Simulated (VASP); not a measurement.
A run of VASP 6.6.1 is set up as follows.

Contents of INCAR:

```
PREC = Accurate
ENCUT = 520
EDIFF = 1E-7
ISMEAR = -1
SIGMA = 0.01
LREAL = Auto
LASPH = True
NELM = 80
ALGO = Normal
ISIF = 2
LWAVE = False
LCHARG = True
GGA = PE
LELF = True
LVHAR = True
NBANDS = 96
```

File KPOINTS:

```
Automatic mesh
0
Gamma
  2 2 2
  0.5 0.5 0.5
```

Contents of POSCAR:

```
BN
1.0
    7.4650312800      0.0000000000      0.0000000000
   -3.7325156400      6.4649067300      0.0000000000
    0.0000000000      0.0000000000      6.4954828800
B N
18 18
Direct
    0.1111968464      0.2221364870      0.2500000000
    0.2221364870      0.1111968464      0.7500000000
    0.1111968464      0.5554698203      0.2500000000
    0.2221364870      0.4445301797      0.7500000000
    0.1111968464      0.8888031536      0.2500000000
    0.2221364870      0.7778635130      0.7500000000
    0.4445301797      0.2221364870      0.2500000000
    0.5554698203      0.1111968464      0.7500000000
    0.4445301797      0.5554698203      0.2500000000
    0.5554698203      0.4445301797      0.7500000000
    0.4445301797      0.8888031536      0.2500000000
    0.5554698203      0.7778635130      0.7500000000
    0.7778635130      0.2221364870      0.2500000000
    0.8888031536      0.1111968464      0.7500000000
    0.7778635130      0.5554698203      0.2500000000
    0.8888031536      0.4445301797      0.7500000000
    0.7778635130      0.8888031536      0.2500000000
    0.8888031536      0.7778635130      0.7500000000
    0.1114069254      0.2219264080      0.7500000000
    0.2219264080      0.1114069254      0.2500000000
    0.1114069254      0.5552597413      0.7500000000
    0.2219264080      0.4447402587      0.2500000000
    0.1114069254      0.8885930746      0.7500000000
    0.2219264080      0.7780735920      0.2500000000
    0.4447402587      0.2219264080      0.7500000000
    0.5552597413      0.1114069254      0.2500000000
    0.4447402587      0.5552597413      0.7500000000
    0.5552597413      0.4447402587      0.2500000000
    0.4447402587      0.8885930746      0.7500000000
    0.5552597413      0.7780735920      0.2500000000
    0.7780735920      0.2219264080      0.7500000000
    0.8885930746      0.1114069254      0.2500000000
    0.7780735920      0.5552597413      0.7500000000
    0.8885930746      0.4447402587      0.2500000000
    0.7780735920      0.8885930746      0.7500000000
    0.8885930746      0.7780735920      0.2500000000
```

Potentials or basis: VASP PAW PBE potentials, release 64 (B, N).

Launch:

```sh
$ cat potpaw_PBE.64/B/POTCAR potpaw_PBE.64/N/POTCAR > POTCAR
$ mpirun -np 1 vasp_std > vasp.out
```

**Question.** Predict the band gap on the k mesh.

**Answer.** 4.62 eV.

**Question.** Estimate the largest force.

**Answer.** 0.217 eV/Å.

**Question.** Estimate the pressure.

**Answer.** 8.6 GPa.

Forces in eV/Å, atoms in the order of the input:
```
B   -0.187  0.108  0.000
B    0.187 -0.108  0.000
B   -0.187  0.108  0.000
B    0.187 -0.108  0.000
B   -0.187  0.108  0.000
B    0.187 -0.108  0.000
B   -0.187  0.108  0.000
B    0.187 -0.108  0.000
B   -0.187  0.108  0.000
B    0.187 -0.108  0.000
B   -0.187  0.108  0.000
B    0.187 -0.108  0.000
B   -0.187  0.108  0.000
B    0.187 -0.108  0.000
B   -0.187  0.108  0.000
B    0.187 -0.108  0.000
B   -0.187  0.108  0.000
B    0.187 -0.108  0.000
N   -0.188  0.108  0.000
N    0.188 -0.108  0.000
N   -0.188  0.108  0.000
N    0.188 -0.108  0.000
N   -0.188  0.108  0.000
N    0.188 -0.108  0.000
N   -0.188  0.108  0.000
N    0.188 -0.108  0.000
N   -0.188  0.108  0.000
N    0.188 -0.108  0.000
N   -0.188  0.108  0.000
N    0.188 -0.108  0.000
N   -0.188  0.108  0.000
N    0.188 -0.108  0.000
N   -0.188  0.108  0.000
N    0.188 -0.108  0.000
N   -0.188  0.108  0.000
N    0.188 -0.108  0.000
```

Caveat: the stress differs along the axes, from 4 to 11 GPa; a shifted mesh leaves out Γ, where band edges can lie; this functional lacks dispersion, which binds layers or chains, so the pressure and a relaxed spacing across them are unreliable. A k mesh can miss the band edges.

Time and hardware: the PBE single point behind this (36 atoms in its input) took 2.6 min (wall time) on one MPI rank of Intel Xeon Platinum 8488C (Sapphire Rapids). The host was shared, so the time is rough.
